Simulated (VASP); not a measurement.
# C (Fmmm) in VASP: further runs, part 2 of 2

VASP 6.6.1. Earlier steps stand in the parts before.

### 5 Single point, PBE+D3(BJ) (10.01 Å³/atom)

The input, INCAR:

```
SYSTEM = C
  PREC = Accurate
  ENCUT = 520
  EDIFF = 1E-6
  ISMEAR = 0
  SIGMA = 0.03
  LREAL = .FALSE.
  LASPH = .TRUE.
  NELM = 100
  ALGO = Normal
  ISIF = 2
  LWAVE = .FALSE.
  LCHARG = .TRUE.
  GGA = PE
  IVDW = 12
  LELF = .TRUE.
  LVHAR = .TRUE.
  NBANDS = 11
```

The input, KPOINTS:

```
regular mesh
0
G
  18 18 18
  0 0 0
```

The input, POSCAR:

```
C
1.0
    0.0000000000      2.2844325084      3.4756203136
    1.2609857604      0.0000000000      3.4756203136
    1.2609857604      2.2844325084      0.0000000000
C
2
Direct
    0.1666966007      0.8333033993      0.1666966007
    0.8333033993      0.1666966007      0.8333033993
```

Potentials or basis: VASP PAW PBE potentials, release 64 (C).

Command:

```sh
cat potpaw_PBE.64/C/POTCAR > POTCAR
mpirun -np 1 vasp_std > vasp.out
```

OUTCAR:

```text
SYSTEM = C
   PREC = Accurate
   ENCUT = 520
   EDIFF = 1E-6
   ISMEAR = 0
   LREAL = .FALSE.
   LASPH = .TRUE.
   NELM = 100
   ISIF = 2
   GGA = PE
   IVDW = 12
 IVDW          = 12

 ion  position               nearest neighbor table
   1  0.167  0.833  0.167-   2 1.47   2 1.47   2 1.52
   2  0.833  0.167  0.833-   1 1.47   1 1.47   1 1.52

  LATTYP: Found a face centered orthorhombic cell.
 ALAT       =     2.5219715208
 B/A-ratio  =     1.8116243499
 C/A-ratio  =     2.7562724519

  Lattice vectors:

 A1 = (   0.0000000000,   2.2844325084,   3.4756203136)
 A2 = (   1.2609857604,   0.0000000000,   3.4756203136)
 A3 = (   1.2609857604,   2.2844325084,   0.0000000000)

Analysis of symmetry for initial positions (statically):
=====================================================================
 Subroutine PRICEL returns:
 Original cell was already a primitive cell.

 Routine SETGRP: Setting up the symmetry group for a
 face centered orthorhombic supercell.

 Subroutine GETGRP returns: Found  8 space group operations
 (whereof  8 operations were pure point group operations)
 out of a pool of  8 trial point group operations.

The static configuration has the point symmetry D_2h.

Analysis of symmetry for dynamics (positions and initial velocities):
=====================================================================
 Subroutine PRICEL returns:
 Original cell was already a primitive cell.

 Routine SETGRP: Setting up the symmetry group for a
 face centered orthorhombic supercell.

 Subroutine GETGRP returns: Found  8 space group operations
 (whereof  8 operations were pure point group operations)
 out of a pool of  8 trial point group operations.

The dynamic configuration has the point symmetry D_2h.

 Subroutine INISYM returns: Found  8 space group operations
 (whereof  8 operations are pure point group operations),
 and found     1 'primitive' translations

----------------------------------------------------------------------------------------

[... 120 lines left out ...]
   IVDW    =    12    specifies the selected vdW correction
   LEPSILON=     F    determine dielectric tensor
   LRPA    =     F    only Hartree local field effects (RPA)
 non-spin polarized calculation
 Gauss-broadening in eV      SIGMA  =   0.03
  energy-cutoff  :      520.00
  volume of cell :       20.02
 maximum number of plane-waves:       556
   NGX = 15   NGY = 13   NGZ =  9

 number of electron       8.0000000 magnetization

 Free energy of the ion-electron system (eV)
  ---------------------------------------------------
  ext. energy  EPLUGINS =         0.00000000
  ---------------------------------------------------
  free energy    TOTEN  =       -18.13794645 eV

  energy without entropy =      -18.13793154  energy(sigma->0) =      -18.13793900

 E-fermi :   3.7610     XC(G=0):  -9.8111

 val. band max:        3.7385618218   @ k =   0.3889  -0.2778   0.3333
 cond. band min:       3.7853836826   @ k =  -0.3333   0.0000   0.3333
 fundamental gap:      0.0468218608
 Fermi energy:         3.7609585366

 k-point     1 :       0.0000    0.0000    0.0000
  band No.  band energies     occupation
      1     -14.9693      2.00000
      2      -2.2162      2.00000
      3       0.4561      2.00000
      4       0.6715      2.00000
      5       8.1176      0.00000
      6      10.3105      0.00000
      7      11.5955      0.00000
      8      13.4539      0.00000
      9      13.6294      0.00000
     10      24.5789      0.00000
     11      27.6072      0.00000
[... 309 lines left out ...]
 k-point    24 :      -0.2222    0.0556    0.0000
  band No.  band energies     occupation
      1     -13.2396      2.00000
      2      -4.1056      2.00000
      3      -1.5978      2.00000
      4      -0.4966      2.00000
      5       9.1268      0.00000
      6       9.9028      0.00000
      7      10.5483      0.00000
      8      15.9251      0.00000
      9      17.9604      0.00000
     10      20.8283      0.00000
     11      25.1240      0.00000

 [... further k-points ...]

------------------------ aborting loop because EDIFF is reached ----------------------------------------

 Edisp (eV)   -0.28528

 E8    (eV) :    -0.0806

  FORCE on cell =-STRESS in cart. coord.  units (eV):
  Direction    XX          YY          ZZ          XY          YZ          ZX
  --------------------------------------------------------------------------------------
  -------------------------------------------------------------------------------------
  Total      -3.62249    -7.56235    -0.02467     0.00000     0.00000     0.00000
  in kB    -289.84565  -605.08551    -1.97384     0.00000     0.00000     0.00000
  external pressure =     -298.97 kB  Pullay stress =        0.00 kB

 VOLUME and BASIS-vectors are now :
 -----------------------------------------------------------------------------
  energy-cutoff  :      520.00
  volume of cell :       20.02
      direct lattice vectors                 reciprocal lattice vectors
     0.000000000  2.284432508  3.475620314    -0.396515183  0.218872739  0.143859212
     1.260985760  0.000000000  3.475620314     0.396515183 -0.218872739  0.143859212
     1.260985760  2.284432508  0.000000000     0.396515183  0.218872739 -0.143859212

 POSITION                                       TOTAL-FORCE (eV/Angst)
 -----------------------------------------------------------------------------------
      1.26099      0.76161      3.47562         0.000000     -0.008853      0.000000
      1.26099      3.80725      3.47562         0.000000      0.008853      0.000000
 -----------------------------------------------------------------------------------
    total drift:                                0.000000     -0.000000      0.000000

  FREE ENERGIE OF THE ION-ELECTRON SYSTEM (eV)
  ---------------------------------------------------
  free  energy   TOTEN  =       -18.4232286736 eV

  energy  without entropy=      -18.4232137670  energy(sigma->0) =      -18.42322122
```

OSZICAR:

```text
N       E                     dE             d eps       ncg     rms          rms(c)
DAV:   1     0.184473620140E+01    0.18447E+01   -0.40124E+03 19222   0.640E+02
DAV:   2    -0.183796774210E+02   -0.20224E+02   -0.19277E+02 25391   0.116E+02
DAV:   3    -0.189031653448E+02   -0.52349E+00   -0.52051E+00 23935   0.154E+01
DAV:   4    -0.189053530812E+02   -0.21877E-02   -0.21875E-02 21745   0.121E+00
DAV:   5    -0.189053621828E+02   -0.91016E-05   -0.91014E-05 23855   0.733E-02    0.530E+00
DAV:   6    -0.183233579368E+02    0.58200E+00   -0.48693E-01 21732   0.397E+00    0.309E+00
DAV:   7    -0.181355156849E+02    0.18784E+00   -0.57963E-01 22472   0.434E+00    0.785E-01
DAV:   8    -0.181379754504E+02   -0.24598E-02   -0.13409E-02 20970   0.732E-01    0.853E-02
DAV:   9    -0.181378768350E+02    0.98615E-04   -0.38941E-04 22874   0.127E-01    0.422E-02
DAV:  10    -0.181379459008E+02   -0.69066E-04   -0.92821E-05 21049   0.656E-02    0.193E-02
DAV:  11    -0.181379464510E+02   -0.55022E-06   -0.58037E-06 22795   0.150E-02
   1 F= -.18423229E+02 E0= -.18423221E+02  d E =-.149066E-04
```

stdout:

```text
POSCAR found type information on POSCAR C
 POSCAR found :  1 types and       2 ions
 scaLAPACK will be used
 LDA part: xc-table for (Slater+PW92), standard interpolation
 POSCAR, INCAR and KPOINTS ok, starting setup
 FFT: planning ... GRIDC
 FFT: planning ... GRID_SOFT
 FFT: planning ... GRID
 WAVECAR not read
 entering main loop
```

It took 1.7 min on 1 thread of Oxide Virtual Turin-like, shared host; peak memory 0.24 GiB.

Results:

* Free energy: -18.4232 eV
* Pressure: -29.9 GPa
* Largest force: 0.009 eV/Å
* Dispersion energy per atom: -0.143 eV

Forces on the atoms (eV/Å):
```
C    0.000 -0.009  0.000
C    0.000  0.009  0.000
```

Caveat: the stress differs along the axes, from -61 to -0 GPa.

### 6 Overview

```csv
cell,pressure (GPa),largest force (eV/Å)
"a = 4.155, b = 3.642, c = 2.662 Å, angles 80.8, 59.9, 39.2°, 2 atoms",-33.0,0.24
"a = 4.158, b = 3.533, c = 2.777 Å, angles 81.5, 57.2, 41.3°, 2 atoms",-36.5,1.22
"a = 4.193, b = 3.869, c = 2.468 Å, angles 79.5, 65.1, 35.4°, 2 atoms",-14.3,0.77
"a = 4.159, b = 3.697, c = 2.609 Å, angles 80.5, 61.3, 38.2°, 2 atoms",-29.9,0.01
```

Alike in all rows: task single point; level PBE+D3(BJ); potentials or basis VASP PAW PBE potentials, release 64 (C); no spin polarisation; k mesh 18 × 18 × 18; cutoff (eV) 520; smearing gaussian 0.03 eV.

Caveats: the stress differs along the axes, from -80 to 0 GPa (at least some runs); the stress differs along the axes, from -115 to 4 GPa (at least some runs); forces of over 1 eV/Å act on the atoms, so gaps and moduli don't describe the material at rest (at least some runs); the stress differs along the axes, from -55 to 13 GPa (at least some runs); the stress differs along the axes, from -61 to -0 GPa (at least some runs).

Total energies depend on the potentials used, so only differences within one code and one set of settings carry meaning.
